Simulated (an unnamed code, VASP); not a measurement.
## YFeS2: VASP beside the unnamed code

```xyz
8
Lattice="0.0000 0.0000 5.6011 6.4828 0.0000 0.0000 3.2414 5.6167 -2.8006" Properties=species:S:1:pos:R:3 pbc="T T T"
S     1.2966    1.2918    4.2008
S     8.4276    4.3248    1.4003
S     4.5379    4.3248   -1.4003
S     5.1862    1.2918    1.4003
Y     6.4828    3.1453    0.0000
Y     3.2414    2.4713    2.8006
Fe    0.0000    0.0000    0.0000
Fe    0.0000    0.0000    2.8006
```

Alike in both runs: task relaxation of cell and atoms; functional PBEsol; k mesh 4 × 4 × 4; occupations fermi-dirac, width 0.012 eV; no spin polarisation.

|  | VASP | unnamed code |
| --- | --- | --- |
| version | VASP 6.6.1 | unnamed code |
| potentials or method | VASP PAW PBE potentials, release 64 (S, Y_sv, Fe), cutoff 600 eV | PAW plane waves |
| valence electrons in the cell | 62 | 78 |

The unnamed code gave:

| Quantity | Value |
| --- | --- |
| gap on the k mesh at the Fermi level, each at its own relaxed structure (eV) | none |
| relaxed volume (Å³/atom) | 21.65 |
| relaxed length of the cell vector where the two differ most in proportion (Å) | 5.006 |

Q: Which values does VASP return?

A: gap on the k mesh at the Fermi level, each at its own relaxed structure (eV): none; relaxed volume (Å³/atom): 21.69; relaxed length of the cell vector where the two differ most in proportion (Å): 5.010.

VASP's potentials were made for PBE, not for PBEsol. A gap of «none» marks a metal or a gap that the smearing closes. VASP's potentials hold 62 valence electrons a cell and the unnamed code's 78, so a difference there can come from the potentials and not from the codes. The unnamed code's warnings: structure snapped to symmetry.
